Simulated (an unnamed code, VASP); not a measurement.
Si in VASP and in the unnamed code

File INCAR:

```
SYSTEM = Si
ALGO     = Normal         ! electronic algorithm
EDIFF    = 1E-7           ! SCF threshold, eV
ENCUT    = 520            ! plane-wave cutoff, eV
GGA      = CA             ! functional
ISIF     = 2              ! what is computed and relaxed
ISMEAR   = 0              ! smearing method
LASPH    = .True.         ! aspherical terms in the spheres
LCHARG   = .False.        ! write CHGCAR
LREAL    = .False.        ! projectors in reciprocal space
LWAVE    = .False.        ! write WAVECAR
NBANDS   = 16             ! bands
NELM     = 100            ! most SCF steps
PREC     = Accurate       ! precision mode
SIGMA    = 0.03           ! smearing width, eV
```

The input KPOINTS:

```
k-points
0
Gamma
  12 12 6
  0 0 0
```

The input POSCAR:

```
Si
1.0
    3.8537843876      0.0000000000      0.0000000000
   -1.9268921938      3.3374751803      0.0000000000
    0.0000000000      0.0000000000      6.1198096075
Si
4
Direct
    0.3333333333      0.6666666667      0.0868883759
    0.6666666667      0.3333333333      0.5868883759
    0.3333333333      0.6666666667      0.4131116241
    0.6666666667      0.3333333333      0.9131116241
```

Input for the unnamed code:

```yaml
crystal:
  lattice:
    - [3.8537843876, 0.0, 0.0]
    - [-1.9268921938, 3.3374751803, 0.0]
    - [0.0, 0.0, 6.1198096075]
  atoms:
    - { symbol: Si, position: [0.3333333333, 0.6666666667, 0.0868883759] }
    - { symbol: Si, position: [0.6666666667, 0.3333333333, 0.5868883759] }
    - { symbol: Si, position: [0.3333333333, 0.6666666667, 0.4131116241] }
    - { symbol: Si, position: [0.6666666667, 0.3333333333, 0.9131116241] }
basis:
  ecutwfc: 420
kpoints:
  mp_grid: { grid: [12, 12, 6] }
hamiltonian:
  xc: lda
  pseudopotentials: { kind: paw, paw: { folder: soft_1 } }
scf:
  occupations: { method: gaussian, width: 0.03 }
output:
  forces: true
  stress: true
  eigenvalues: true
```

Alike in both runs: task single point; functional LDA; k mesh 12 × 12 × 6; occupations gaussian, width 0.03 eV; no spin polarisation.

|  | VASP | unnamed code |
| --- | --- | --- |
| version | VASP 6.6.1 | unnamed code |
| potentials or method | VASP PAW LDA potentials, release 64 (Si), cutoff 520 eV | scalar-relativistic, plane waves, PAW |
| valence electrons in the cell | 16 | 16 |

The unnamed code gave:

| Property | Result |
| --- | --- |
| gap on the k mesh at the Fermi level (eV) | none |
| pressure (GPa) | 7.2 |
| traceless stress, the component that is largest in VASP (GPa) | 31.26 |
| rms of the force components (eV/Å) | 4.123 |

Which values does VASP return?

gap on the k mesh at the Fermi level (eV): none; pressure (GPa): 7.2; traceless stress, the component that is largest in VASP (GPa): 31.16; rms of the force components (eV/Å): 4.106.

LDA's correlation is that of Perdew and Zunger in VASP and of Perdew and Wang (1992) in the unnamed code. Atom by atom the forces differ by 0.017 eV/Å (rms over components). A gap of «none» marks a metal or a gap that the smearing closes.

Cost of the runs:

|  | VASP | unnamed code |
| --- | --- | --- |
| wall time | not given | 4.2 s |
| run on | 1 core | 2 threads |
| processor | Intel Xeon Platinum 8488C (Sapphire Rapids) | Arm Neoverse N1 |
| launch command | `mpirun -np 1 vasp_std > vasp.out` | `dft run input.yaml --threads 2 --pin off --max-ram 4096MiB --backend cpu --events-out ev --progress --plain --runs-dir out` |

Each run was timed once on a shared host, so it is rough. A run may also have computed things that aren't shown. The unnamed code was a development build.
